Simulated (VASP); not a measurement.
SrO: relaxation of cell and atoms with LDA

The system is SrO.

```
Sr O
1.0
     4.29018    0.00000    0.00000
    -2.14509    3.71541    0.00000
     0.00000    0.00000    5.18465
Sr O
2 2
Direct
  0.33333 0.66667 0.25000
  0.66667 0.33333 0.75000
  0.66667 0.33333 0.25000
  0.33333 0.66667 0.75000
```

```yaml
Program: VASP 6.6.1
Task: relaxation of cell and atoms
Functional: LDA
Potentials_or_basis: VASP PAW LDA potentials, release 64 (Sr_sv, O)
Cutoff: 600 eV
k_mesh: 6 × 6 × 4
Occupations: fermi-dirac, width 0.02 eV
Spin: no spin polarisation
Dipole_correction: no
Further_INCAR_settings: ALGO = Normal; EDIFF = 1e-06; IBRION = 2; EDIFFG = -0.005; NSW = 80; ISIF = 3
```

| Item | Value |
| --- | --- |
| Relaxed volume | 19.32 Å³/atom |
| Relaxed cell | a = 4.199 Å, b = 4.199 Å, c = 5.061 Å, α = 90.00°, β = 90.00°, γ = 120.00° |
| Space group after relaxing (to 0.1 Å) | P6_3/mmc (No. 194) |
| Energy gained by relaxing | 21.6 meV/atom |
| Ionic steps | 9 |
| Pressure after relaxing | 0.0 GPa |
| Band gap on the k mesh | 2.61 eV |

The path:
| step | energy change (eV) | largest force (eV/Å) | pressure (GPa) | volume (Å³) |
| --- | --- | --- | --- | --- |
| 1 | 0.0000 | 0.0000 | -4.84 | 82.64 |
| 2 | -0.0733 | 0.0000 | 2.22 | 75.39 |
| 3 | -0.0863 | 0.0000 | 0.00 | 77.30 |
| 4 | -0.0863 | 0.0000 | -0.11 | 77.40 |
| 5 | -0.0863 | 0.0000 | -0.12 | 77.39 |
| 6 | -0.0863 | 0.0000 | -0.11 | 77.39 |
| 7 | -0.0863 | 0.0000 | -0.08 | 77.35 |
| 8 | -0.0863 | 0.0000 | 0.04 | 77.25 |
| 9 | -0.0863 | 0.0000 | 0.02 | 77.28 |

Final structure:
```
Sr O
1.0
     4.19912    0.00000    0.00000
    -2.09956    3.63654    0.00000
     0.00000    0.00000    5.06084
Sr O
2 2
Direct
  0.33333 0.66667 0.25000
  0.66667 0.33333 0.75000
  0.66667 0.33333 0.25000
  0.33333 0.66667 0.75000
```

Levels at points of the mesh, in eV from the valence-band top:
```tsv
k point	band 12	band 13	band 14	band 15	band 16	band 17	band 18	band 19	band 20
(0.00, 0.00, 0.00)	-1.17	-0.94	-0.94	-0.23	0.00	2.61	6.11	6.11	7.32
(0.50, 0.00, 0.00)	-0.92	-0.34	-0.33	-0.31	-0.29	4.22	4.74	4.97	7.39
(0.00, 0.00, 0.50)	-1.35	-1.20	-1.20	-1.20	-1.20	4.33	4.33	8.02	8.02
(0.50, 0.00, 0.50)	-1.76	-0.99	-0.99	-0.44	-0.44	4.89	4.89	7.49	7.49
```

It took 89 s on 1 thread of Intel(R) Xeon(R) 6975P-C (Granite Rapids), with other jobs on the host, peak memory 0.22 GiB.
